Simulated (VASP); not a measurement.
# Ta2N (P-31m) in VASP: a series of runs, part 2 of 2

VASP 6.6.1.

**3. Single point, PBEsol (11.92 Å³/atom)**

This run uses another cell than the first one, of 11.92 Å³/atom.

INCAR

```
SYSTEM = Ta2N
PREC = Accurate
ENCUT = 520
EDIFF = 1E-6
ISMEAR = 0
SIGMA = 0.1
LREAL = .FALSE.
LASPH = .TRUE.
NELM = 100
ALGO = Normal
ISIF = 2
LWAVE = .FALSE.
LCHARG = .FALSE.
GGA = PS
NBANDS = 50
```

KPOINTS

```
regular mesh
0
G
  12 12 8
  0 0 0
```

POSCAR

```
Ta2N
1.0
    5.0952425187      0.0000000000      0.0000000000
   -2.5476212594      4.4126094597      0.0000000000
    0.0000000000      0.0000000000      4.7716782580
Ta N
6 3
Direct
    0.6659839706      0.6659839706      0.7539591570
    0.0000000000      0.3340160294      0.7539591570
    0.3340160294      0.0000000000      0.7539591570
    0.3340160294      0.3340160294      0.2460408430
    0.0000000000      0.6659839706      0.2460408430
    0.6659839706      0.0000000000      0.2460408430
    0.6666666667      0.3333333333      0.5000000000
    0.3333333333      0.6666666667      0.5000000000
    0.0000000000      0.0000000000      0.0000000000
```

Potentials or basis: VASP PAW PBE potentials, release 64 (Ta_pv, N).

The run is started by

```sh
$ cat potpaw_PBE.64/Ta_pv/POTCAR potpaw_PBE.64/N/POTCAR > POTCAR
$ mpirun -np 1 vasp_std > vasp.out
```

OUTCAR:

```text
SYSTEM = Ta2N
   PREC = Accurate
   ENCUT = 520
   EDIFF = 1E-6
   ISMEAR = 0
   LREAL = .FALSE.
   LASPH = .TRUE.
   NELM = 100
   ISIF = 2
   GGA = PS

 ion  position               nearest neighbor table
   1  0.666  0.666  0.754-   9 2.07   8 2.08   7 2.08   4 2.89   5 2.90   6 2.90   2 2.94   2 2.94
                             3 2.94   3 2.94   3 2.95   2 2.95   4 2.96   5 2.96   6 2.96
   2  0.000  0.334  0.754-   9 2.07   7 2.08   8 2.08   5 2.89   4 2.90   6 2.90   1 2.94   3 2.94
                             1 2.94   3 2.94   3 2.95   1 2.95   5 2.96   4 2.96   6 2.96
   3  0.334  0.000  0.754-   9 2.07   8 2.08   7 2.08   6 2.89   5 2.90   4 2.90   2 2.94   1 2.94
                             2 2.94   1 2.94   1 2.95   2 2.95   6 2.96   5 2.96   4 2.96
[... 1501 lines left out ...]
 -----------------------------------------------------------------------------
  energy-cutoff  :      520.00
  volume of cell :      107.28
      direct lattice vectors                 reciprocal lattice vectors
     5.095242519  0.000000000  0.000000000     0.196261512  0.113311637  0.000000000
    -2.547621259  4.412609460  0.000000000     0.000000000  0.226623273  0.000000000
     0.000000000  0.000000000  4.771678258     0.000000000  0.000000000  0.209569872

 POSITION                                       TOTAL-FORCE (eV/Angst)
 -----------------------------------------------------------------------------------
      1.69667      2.93873      3.59765        -0.002672     -0.004628      0.028812
     -0.85095      1.47388      3.59765        -0.002672      0.004628      0.028812
      1.70189      0.00000      3.59765         0.005344     -0.000000      0.028812
      0.85095      1.47388      1.17403         0.002672      0.004628     -0.028812
     -1.69667      2.93873      1.17403         0.002672     -0.004628     -0.028812
      3.39335      0.00000      1.17403        -0.005344      0.000000     -0.028812
      2.54762      1.47087      2.38584        -0.000000     -0.000000      0.000000
     -0.00000      2.94174      2.38584        -0.000000      0.000000      0.000000
      0.00000      0.00000      0.00000        -0.000000      0.000000      0.000000
 -----------------------------------------------------------------------------------
    total drift:                               -0.000000      0.000000     -0.000000

  FREE ENERGIE OF THE ION-ELECTRON SYSTEM (eV)
  ---------------------------------------------------
  free  energy   TOTEN  =      -109.4248581098 eV

  energy  without entropy=     -109.4127964721  energy(sigma->0) =     -109.41882729
```

OSZICAR:

```text
N       E                     dE             d eps       ncg     rms          rms(c)
DAV:   1     0.864533302014E+03    0.86453E+03   -0.44141E+04 13100   0.174E+03
DAV:   2    -0.547618393648E+02   -0.91930E+03   -0.88686E+03 14180   0.526E+02
DAV:   3    -0.117207987353E+03   -0.62446E+02   -0.60643E+02 16220   0.124E+02
DAV:   4    -0.118791197260E+03   -0.15832E+01   -0.15648E+01 15888   0.188E+01
DAV:   5    -0.118826998751E+03   -0.35801E-01   -0.35719E-01 16416   0.242E+00    0.616E+01
DAV:   6    -0.110104145459E+03    0.87229E+01   -0.44737E+01 17274   0.293E+01    0.300E+01
DAV:   7    -0.109531928184E+03    0.57222E+00   -0.27236E+00 15440   0.795E+00    0.124E+01
DAV:   8    -0.109437020414E+03    0.94908E-01   -0.42455E-01 15664   0.322E+00    0.838E-01
DAV:   9    -0.109425636138E+03    0.11384E-01   -0.70525E-02 16384   0.112E+00    0.377E-01
DAV:  10    -0.109424956470E+03    0.67967E-03   -0.79602E-03 16544   0.505E-01    0.132E-01
DAV:  11    -0.109424862371E+03    0.94099E-04   -0.11664E-03 15600   0.181E-01    0.456E-02
DAV:  12    -0.109424862930E+03   -0.55910E-06   -0.28894E-04 16352   0.720E-02    0.170E-02
DAV:  13    -0.109424858714E+03    0.42158E-05   -0.35121E-05 15496   0.278E-02    0.112E-02
DAV:  14    -0.109424858110E+03    0.60430E-06   -0.56714E-06 12552   0.988E-03
   1 F= -.10942486E+03 E0= -.10941883E+03  d E =-.120616E-01
```

Wall time 25 min (1 thread of Intel Xeon 8259CL, shared host); peak memory 0.6 GiB.

What came out:

| Item | Value |
| --- | --- |
| Free energy | -109.4249 eV |
| Pressure | 35.9 GPa |
| Largest force | 0.029 eV/Å |
| Band gap on the k mesh | zero (an odd number of electrons rules out a gap without spin polarisation) |

Forces in eV/Å, atoms in the order of the input:
```
Ta  -0.003 -0.005  0.029
Ta  -0.003  0.005  0.029
Ta   0.005  0.000  0.029
Ta   0.003  0.005 -0.029
Ta   0.003 -0.005 -0.029
Ta  -0.005  0.000 -0.029
N    0.000  0.000  0.000
N    0.000  0.000  0.000
N    0.000  0.000  0.000
```

Caveat: the cell stands under pressure; the PAW data sets were made with another functional, which shifts forces and pressure a little; spin-orbit coupling is left out, which moves the levels of the heavy elements.
